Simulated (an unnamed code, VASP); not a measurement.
## One calculation of Ca2Al2O3, two programs

```
Ca Al O
1.0
     2.69406    1.55542    4.19273
    -2.69406    1.55542    4.19273
     0.00000   -3.11084    4.19273
Ca Al O
2 2 3
Cartesian
  0.0000 0.0000 0.0000
  0.0000 0.0000 6.2891
  0.0000 0.0000 9.5299
  0.0000 0.0000 3.0483
  -1.2231 2.1185 6.2891
  2.4463 0.0000 6.2891
  -1.2231 -2.1185 6.2891
```

Change from the starting cell: the structure that the rattled cell fell into.

Alike in both runs: task relaxation of cell and atoms; functional PBE; k mesh 6 × 6 × 6; occupations gaussian, width 0.1 eV; no spin polarisation.

|  | VASP | unnamed code |
| --- | --- | --- |
| version | VASP 6.6.1 | unnamed code |
| potentials or method | VASP PAW PBE potentials, release 64 (Ca_sv, Al, O) | scalar-relativistic, plane waves, PAW |
| plane-wave cutoff (eV) | 600 | 420 |
| valence electrons in the cell | 44 | 44 |

|  | VASP | unnamed code | unnamed code less VASP |
| --- | --- | --- | --- |
| gap on the k mesh at the Fermi level, each at its own relaxed structure (eV) | none | none | - |
| relaxed volume (Å³/atom) | 15.06 | 15.05 | -0.006 |
| relaxed length of the cell vector where the two differ most in proportion (Å) | 5.221 | 5.221 | 0.0000 |

A gap of «none» marks a metal or a gap that the smearing closes.

Noted on VASP's run: the relaxation stopped at its first step, so nothing moved.

How long it took:

|  | VASP | unnamed code |
| --- | --- | --- |
| wall time | not given | 17 s |
| run on | 1 core | 1 thread |
| processor | AMD EPYC 9R14 (Zen 4) | Intel Xeon 6975P-C (Granite Rapids) |
| launch command | `mpirun -np 1 vasp_std > vasp.out` | `dft run input.yaml --threads 1 --pin off --max-ram 2560MiB --backend cpu --events-out ev --progress --plain --runs-dir out` |

Each time is that of a single run on a host shared with other jobs, which can slow it. The unnamed code's time covers its whole relaxation, of 4 steps. The unnamed code was a development build. These times show the scale of the cost.
